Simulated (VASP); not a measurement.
Set up this calculation in VASP 6.6.1, as the native input.

```yaml
Task: single point
Functional: PBE
Potentials_or_basis: VASP PAW PBE potentials, release 64 (Sr_sv, As, Na_pv, Rb_sv)
Cutoff: 400 eV
k_mesh: 3 × 3 × 4, shifted
Occupations: fermi-dirac, width 0.1 eV
Spin: no spin polarisation
Dipole_correction: no
Further_INCAR_settings: ALGO = Normal; EDIFF = 1e-06; NBANDS = 44
```

The structure of RbNa2Sr3As3 (a cell with a defect) lies in POSCAR:

```
RbNa2Sr3As3
1.0
    4.0885910000      6.9509290000      0.2163740000
   -4.2652930000      7.0529480000      0.1996970000
    0.0097670000      0.1406830000      4.9479550000
Sr As Na Rb
3 3 2 1
Direct
    0.5811310000      0.4172460000      0.4612940000
    0.4033210000      0.9999530000      0.5375400000
    0.0098810000      0.5800040000      0.3468990000
    0.9314090000      0.0656400000      0.4912430000
    0.3033260000      0.3223470000      0.9601710000
    0.7194640000      0.5916190000      0.0457480000
    0.2860770000      0.7638380000      0.0718870000
    0.9784170000      0.2007450000      0.8996130000
    0.7647660000      0.9666380000      0.0389990000
```

The input as run:

INCAR

```
SYSTEM = RbNa2Sr3As3
PREC = Accurate
ENCUT = 400
EDIFF = 1E-6
ISMEAR = -1
SIGMA = 0.1
LREAL = .False.
LASPH = .True.
NELM = 120
ALGO = Normal
ISIF = 2
LWAVE = .False.
LCHARG = .False.
GGA = PE
NBANDS = 44
GGA_COMPAT = .False.
```

KPOINTS

```
Automatic mesh
0
Gamma
  3 3 4
  0.5 0.5 0.5
```

Potentials or basis: VASP PAW PBE potentials, release 64 (Sr_sv, As, Na_pv, Rb_sv).

Command:

```bash
$ cat potpaw_PBE.64/Sr_sv/POTCAR potpaw_PBE.64/As/POTCAR potpaw_PBE.64/Na_pv/POTCAR potpaw_PBE.64/Rb_sv/POTCAR > POTCAR
$ mpirun -np 1 vasp_std > vasp.out
```

Results of the run:

```
Pressure               : 1.6 GPa
Largest force          : 2.192 eV/Å
Band gap on the k mesh : 0.71 eV
```

Caveat: semilocal functionals underestimate gaps, and a narrow one can read as zero.

It took 3.3 min on 1 thread of Intel Xeon 8481C (shared host), peak memory 0.38 GiB.
